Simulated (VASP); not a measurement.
# GaSb in VASP: further runs

The runs below take GaSb through single point, with PBE+D3(BJ).

Program: VASP 6.6.1. These are calculated values, not measurements. Logs are shortened: lines on timing, memory, paths and dates and some standing lists are left out, and cuts for length are marked.

**1. The cell of the first run**

The cell holds a slab with vacuum, 4 atoms: a = 4.349 Å, b = 4.349 Å, c = 18.910 Å, α = 90.00°, β = 90.00°, γ = 120.00°.

**2. Single point, PBE+D3(BJ)**

Contents of INCAR:

```
SYSTEM = GaSb
PREC = Accurate
ENCUT = 400
EDIFF = 1E-6
ISMEAR = 0
SIGMA = 0.05
LREAL = .False.
LASPH = .True.
NELM = 120
ALGO = Normal
ISIF = 2
LWAVE = .False.
LCHARG = .False.
LDIPOL = .True.
IDIPOL = 3
DIPOL = 0.5 0.5 0.377
GGA = PE
IVDW = 12
NBANDS = 26
GGA_COMPAT = .False.
NELMDL = -8
```

Contents of KPOINTS:

```
regular mesh
0
Gamma
  6 6 1
  0 0 0
```

Contents of POSCAR:

```
GaSb
1.0
    4.3491655207      0.0000000000      0.0000000000
   -2.1745827604      3.7664878262      0.0000000000
    0.0000000000      0.0000000000     18.9102906451
Ga Sb
2 2
Direct
    0.3333333333      0.6666666667      0.2752546442
    0.6666666667      0.3333333333      0.5161364692
    0.6666666667      0.3333333333      0.2379656709
    0.3333333333      0.6666666667      0.4788474959
```

Potentials or basis: VASP PAW PBE potentials, release 64 (Ga_d, Sb).

Run with:

```console
$ cat potpaw_PBE.64/Ga_d/POTCAR potpaw_PBE.64/Sb/POTCAR > POTCAR
$ mpirun -np 1 vasp_std > vasp.out
```

OUTCAR:

```text
SYSTEM = GaSb
   PREC = Accurate
   ENCUT = 400
   EDIFF = 1E-6
   ISMEAR = 0
   LREAL = .False.
   LASPH = .True.
   NELM = 120
   ISIF = 2
   GGA = PE
   IVDW = 12
   NELMDL = -8
 IVDW          = 12

 ion  position               nearest neighbor table
   1  0.333  0.667  0.275-   3 2.61   3 2.61   3 2.61
   2  0.667  0.333  0.516-   4 2.61   4 2.61   4 2.61
   3  0.667  0.333  0.238-   1 2.61   1 2.61   1 2.61
   4  0.333  0.667  0.479-   2 2.61   2 2.61   2 2.61

  LATTYP: Found a hexagonal cell.
 ALAT       =     4.3491655207
 C/A-ratio  =     4.3480273526

  Lattice vectors:

 A1 = (   4.3491655207,   0.0000000000,   0.0000000000)
 A2 = (  -2.1745827604,   3.7664878262,   0.0000000000)
 A3 = (   0.0000000000,   0.0000000000,  18.9102906451)

Analysis of symmetry for initial positions (statically):
=====================================================================
 Subroutine PRICEL returns:
 Original cell was already a primitive cell.

 Routine SETGRP: Setting up the symmetry group for a
 hexagonal supercell.

 Subroutine GETGRP returns: Found  6 space group operations
 (whereof  6 operations were pure point group operations)
 out of a pool of 24 trial point group operations.

The static configuration has the point symmetry C_3v.

Analysis of symmetry for dynamics (positions and initial velocities):
=====================================================================
 Subroutine PRICEL returns:
 Original cell was already a primitive cell.

 Routine SETGRP: Setting up the symmetry group for a
 hexagonal supercell.

 Subroutine GETGRP returns: Found  6 space group operations
 (whereof  6 operations were pure point group operations)
 out of a pool of 24 trial point group operations.

The dynamic configuration has the point symmetry C_3v.

 Subroutine INISYM returns: Found  6 space group operations
 (whereof  6 operations are pure point group operations),
 and found     1 'primitive' translations

----------------------------------------------------------------------------------------

                                     Primitive cell

  volume of cell :     309.7710

  direct lattice vectors                    reciprocal lattice vectors
     4.349165521  0.000000000  0.000000000     0.229929166  0.132749666  0.000000000
    -2.174582760  3.766487826  0.000000000     0.000000000  0.265499332  0.000000000
     0.000000000  0.000000000 18.910290645     0.000000000  0.000000000  0.052881260

  length of vectors
     4.349165521  4.349165521 18.910290645     0.265499332  0.265499332  0.052881260

  position of ions in fractional coordinates (direct lattice)
     0.333333333  0.666666667  0.275254644
     0.666666667  0.333333333  0.516136469
     0.666666667  0.333333333  0.237965671
     0.333333333  0.666666667  0.478847496

  ion indices of the primitive-cell ions
   primitive index   ion index
                 1           1
                 2           2
                 3           3
                 4           4

----------------------------------------------------------------------------------------

 KPOINTS: regular mesh

Automatic generation of k-mesh.
 Grid dimensions read from file:
 generate k-points for:    6    6    1

 Generating k-lattice:

  Cartesian coordinates                     Fractional coordinates (reciprocal lattice)
     0.038321528  0.022124944  0.000000000     0.166666667 -0.000000000  0.000000000
     0.000000000  0.044249889  0.000000000     0.000000000  0.166666667  0.000000000
     0.000000000  0.000000000  0.052881260     0.000000000  0.000000000  1.000000000

  Length of vectors
     0.044249889  0.044249889  0.052881260

  Shift w.r.t. Gamma in fractional coordinates (k-lattice)
     0.000000000  0.000000000  0.000000000

 Subroutine IBZKPT returns following result:
 ===========================================

 Found      7 irreducible k-points:

 Following reciprocal coordinates:
            Coordinates               Weight
  0.000000  0.000000  0.000000      1.000000
  0.166667 -0.000000  0.000000      6.000000
  0.333333 -0.000000  0.000000      6.000000
  0.500000 -0.000000  0.000000      3.000000
  0.166667  0.166667  0.000000      6.000000
  0.333333  0.166667  0.000000     12.000000
  0.333333  0.333333  0.000000      2.000000
   k-points           NKPTS =      7   k-points in BZ     NKDIM =      7   number of bands    NBANDS=     26
   number of dos      NEDOS =    301   number of ions     NIONS =      4
   total plane-waves  NPLWV =  98784
   dimension x,y,z NGX =    28 NGY =   28 NGZ =  126
   dimension x,y,z NGXF=    56 NGYF=   56 NGZF=  252
   ions per type =               2   2
   NGX,Y,Z   is equivalent  to a cutoff of  10.70, 10.70, 11.08 a.u.
   NGXF,Y,Z  is equivalent  to a cutoff of  21.41, 21.41, 22.15 a.u.
 SYSTEM =  GaSb
   PREC   = accura    normal or accurate (medium, high low for compatibility)
   ISTART =      0    job   : 0-new  1-cont  2-samecut
   ICHARG =      2    charge: 1-file 2-atom 10-const
   ISPIN  =      1    spin polarized calculation?
   LNONCOLLINEAR =      F non collinear calculations
   LSORBIT =      F    spin-orbit coupling
   LASPH  =      T    aspherical Exc in radial PAW
   ENCUT  =  400.0 eV  29.40 Ry    5.42 a.u.   7.09  7.09 30.84*2*pi/ulx,y,z
   NELM   =    120;   NELMIN=  2; NELMDL= -8     # of ELM steps
   EDIFF  = 0.1E-05   stopping-criterion for ELM
   LREAL  =      F    real-space projection
   EDIFFG = 0.1E-04   stopping-criterion for IOM
   NSW    =      0    number of steps for IOM
   IBRION =     -1    ionic relax: 0-MD 1-quasi-New 2-CG
   NFREE  =      0    steps in history (QN), initial steepest desc. (CG)
   ISIF   =      2    stress and relaxation
   ISYM   =      2    0-nonsym 1-usesym 2-fastsym
   POTIM  = 0.5000    time-step for ionic-motion
   TEBEG  =    0.0;   TEEND  =   0.0 temperature during run
   PSTRESS=    0.0 pullay stress
   NELECT =      36.0000    total number of electrons
   NUPDOWN=      -1.0000    fix difference up-down
   EMIN   =  10.00;   EMAX   =-10.00  energy-range for DOS
   EFERMI =   0.00;   METHOD = LEGACY
   ISMEAR =     0;   SIGMA  =   0.05  broadening in eV -4-tet -1-fermi 0-gaus
   EFERMI_NEDOS =   21; number of points for ismear=-14 and -15
   IALGO  =     38    algorithm
   IMIX   =      4    mixing-type and parameters
     AMIX     =   0.40;   BMIX     =  1.00
     AMIX_MAG =   1.60;   BMIX_MAG =  1.00
  volume/ion in A,a.u.               =      77.44       522.61
  Fermi-wavevector in a.u.,A,eV,Ry     =   0.798906  1.509713  8.683919  0.638250
  Thomas-Fermi vector in A             =   1.905907
   LORBIT       =      0    0 simple, 1 ext, 2 COOP (PROOUT), +10 PAW based schemes
   GGA     = PE    functional components
   LHFCALC =     F    Hartree Fock is set to
   AEXX    =    0.0000 exact exchange contribution
   IVDW    =    12    specifies the selected vdW correction
   LEPSILON=     F    determine dielectric tensor
   LRPA    =     F    only Hartree local field effects (RPA)
 non-spin polarized calculation
 Gauss-broadening in eV      SIGMA  =   0.05
  energy-cutoff  :      400.00
  volume of cell :      309.77
 maximum number of plane-waves:      5661
   NGX = 15   NGY = 15   NGZ = 61

 number of electron      35.9999979 magnetization

 dipolmoment           0.000000      0.000000     -0.122411 electrons x Angstroem

 Free energy of the ion-electron system (eV)
  ---------------------------------------------------
  ext. energy  EPLUGINS =         0.00000000
  ---------------------------------------------------
  free energy    TOTEN  =       -13.22507136 eV

  energy without entropy =      -13.22472501  energy(sigma->0) =      -13.22489818

 E-fermi :  -1.0375     XC(G=0):  -4.2390

 val. band max:       -1.1107141810   @ k =   0.0000   0.0000   0.0000
 cond. band min:      -0.9748285547   @ k =   0.0000   0.0000   0.0000
 fundamental gap:      0.1358856263
 Fermi energy:        -1.0374539271

 k-point     1 :       0.0000    0.0000    0.0000
  band No.  band energies     occupation
      1     -16.5173      2.00000
      2     -16.4624      2.00000
      3     -16.4624      2.00000
      4     -16.3976      2.00000
      5     -16.3976      2.00000
      6     -15.6946      2.00000
[... 18 lines left out ...]
     25       3.0948      0.00000
     26       3.0948      0.00000

 k-point     2 :       0.1667   -0.0000    0.0000
  band No.  band energies     occupation
      1     -16.5129      2.00000
      2     -16.4663      2.00000
      3     -16.4625      2.00000
      4     -16.4001      2.00000
      5     -16.3934      2.00000
      6     -15.6902      2.00000
[... 18 lines left out ...]
     25       3.2561      0.00000
     26       3.2809      0.00000

 k-point     3 :       0.3333   -0.0000    0.0000
  band No.  band energies     occupation
      1     -16.5036      2.00000
      2     -16.4746      2.00000
      3     -16.4629      2.00000
      4     -16.4052      2.00000
      5     -16.3847      2.00000
      6     -15.6813      2.00000
[... 18 lines left out ...]
     25       4.5289      0.00000
     26       4.5427      0.00000

 k-point     4 :       0.5000   -0.0000    0.0000
  band No.  band energies     occupation
      1     -16.4984      2.00000
      2     -16.4793      2.00000
      3     -16.4632      2.00000
      4     -16.4078      2.00000
      5     -16.3802      2.00000
      6     -15.6762      2.00000
[... 18 lines left out ...]
     25       4.7857      0.00000
     26       5.1132      0.00000

 k-point     5 :       0.1667    0.1667    0.0000
  band No.  band energies     occupation
      1     -16.5058      2.00000
      2     -16.4721      2.00000
      3     -16.4632      2.00000
      4     -16.4036      2.00000
      5     -16.3873      2.00000
      6     -15.6833      2.00000
[... 18 lines left out ...]
     25       3.4176      0.00000
     26       4.0894      0.00000

 k-point     6 :       0.3333    0.1667    0.0000
  band No.  band energies     occupation
      1     -16.4970      2.00000
      2     -16.4793      2.00000
      3     -16.4642      2.00000
      4     -16.4069      2.00000
      5     -16.3815      2.00000
      6     -15.6747      2.00000
[... 18 lines left out ...]
     25       4.4747      0.00000
     26       4.8992      0.00000

 k-point     7 :       0.3333    0.3333    0.0000
  band No.  band energies     occupation
      1     -16.4901      2.00000
      2     -16.4845      2.00000
      3     -16.4654      2.00000
      4     -16.4074      2.00000
      5     -16.3807      2.00000
      6     -15.6674      2.00000
[... 18 lines left out ...]
     25       4.7725      0.00000
     26       4.8715      0.00000

------------------------ aborting loop because EDIFF is reached ----------------------------------------

 vacuum level on the upper side and lower side of the slab       (xc-potential included)        -0.667         0.582

 Edisp (eV)   -0.75684

 E8    (eV) :    -0.3635

  FORCE on cell =-STRESS in cart. coord.  units (eV):
  Direction    XX          YY          ZZ          XY          YZ          ZX
  --------------------------------------------------------------------------------------
  -------------------------------------------------------------------------------------
  Total      -0.09423    -0.09423    -0.86327     0.00000     0.00000     0.00000
  in kB      -0.48738    -0.48738    -4.46496     0.00000     0.00000     0.00000
  external pressure =       -1.81 kB  Pullay stress =        0.00 kB

 VOLUME and BASIS-vectors are now :
 -----------------------------------------------------------------------------
  energy-cutoff  :      400.00
  volume of cell :      309.77
      direct lattice vectors                 reciprocal lattice vectors
     4.349165521  0.000000000  0.000000000     0.229929166  0.132749666  0.000000000
    -2.174582760  3.766487826  0.000000000     0.000000000  0.265499332  0.000000000
     0.000000000  0.000000000 18.910290645     0.000000000  0.000000000  0.052881260

 POSITION                                       TOTAL-FORCE (eV/Angst)
 -----------------------------------------------------------------------------------
     -0.00000      2.51099      5.20515        -0.000000     -0.000000      0.219155
      2.17458      1.25550      9.76029         0.000000     -0.000000     -0.016275
      2.17458      1.25550      4.50000         0.000000      0.000000     -0.025914
     -0.00000      2.51099      9.05515         0.000000      0.000000     -0.176966
 -----------------------------------------------------------------------------------
    total drift:                               -0.000003     -0.000000     -0.000432

  FREE ENERGIE OF THE ION-ELECTRON SYSTEM (eV)
  ---------------------------------------------------
  free  energy   TOTEN  =       -13.9819081585 eV

  energy  without entropy=      -13.9815618039  energy(sigma->0) =      -13.98173498

 vacuum level on the upper side and lower side of the slab         2.696         4.007
```

Wall time 67 s (1 thread of Intel Xeon 8481C, shared host); peak memory 0.3 GiB.

What came out:

```
Free energy                : -13.9819 eV
Largest force              : 0.219 eV/Å
Band gap on the k mesh     : 0.14 eV
Dispersion energy per atom : -0.189 eV
```

Forces in eV/Å, atoms in the order of the input:
```
Ga   0.000  0.000  0.219
Ga   0.000  0.000 -0.016
Sb   0.000  0.000 -0.026
Sb   0.000  0.000 -0.177
```

Levels at points of the mesh, in eV from the valence-band top:
| k point | band 14 | band 15 | band 16 | band 17 | band 18 | band 19 | band 20 | band 21 | band 22 | band 23 |
| --- | --- | --- | --- | --- | --- | --- | --- | --- | --- | --- |
| (0.00, 0.00, 0.00) | -2.34 | -0.83 | -0.83 | 0.00 | 0.00 | 0.14 | 0.92 | 2.04 | 3.38 | 3.38 |
| (0.50, 0.00, 0.00) | -5.75 | -2.16 | -1.62 | -1.34 | -0.46 | 0.29 | 1.41 | 1.55 | 2.41 | 4.75 |

Caveat: semilocal functionals underestimate gaps, and a narrow one can read as zero; spin-orbit coupling is left out, which moves the levels of the heavy elements.

(Continued in part 2 of 2.)
